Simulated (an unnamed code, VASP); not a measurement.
KBr in VASP and in the unnamed code

```
CELL_PARAMETERS angstrom
4.55982 0.00000 0.00000
-2.27991 3.94892 0.00000
0.00000 0.00000 15.66737
ATOMIC_POSITIONS crystal
K 0.00000 0.00000 0.00000
K 0.33333 0.66667 0.25000
K 0.00000 0.00000 0.50000
K 0.66667 0.33333 0.75000
Br 0.66667 0.33333 0.12283
Br 0.66667 0.33333 0.37717
Br 0.33333 0.66667 0.62283
Br 0.33333 0.66667 0.87717
```

Alike in both runs: functional PBEsol; k mesh 6 × 6 × 2; occupations gaussian, width 0.02 eV; no spin polarisation.

The unnamed code relaxed the structure, and its values are those at the end. VASP's run is a single point on that final structure, the one shown.

```csv
,VASP,unnamed code
version,VASP 6.6.1,unnamed code
potentials or method,"VASP PAW PBE potentials, release 64 (K_sv, Br)","scalar-relativistic, plane waves, PAW"
plane-wave cutoff (eV),520,420
valence electrons in the cell,64,64
```

```csv
,VASP,unnamed code,unnamed code less VASP
gap on the k mesh at the Fermi level (eV),4.15,4.15,+0.003
least direct gap on the mesh (eV),4.15,4.15,+0.003
pressure (GPa),0.0,0.0,-0.05
```

VASP's potentials were made for PBE, not for PBEsol.

How long it took:

- unnamed code: 48 s of wall time on 1 thread of an Arm Neoverse V2, started by `dft run input.yaml --threads 1 --pin off --max-ram 2560MiB --backend cpu --events-out ev --progress --plain --runs-dir out`.

Each time is that of a single run on a shared host, so it is rough. The unnamed code's time covers its whole relaxation, of 5 steps. The unnamed code was a development build.
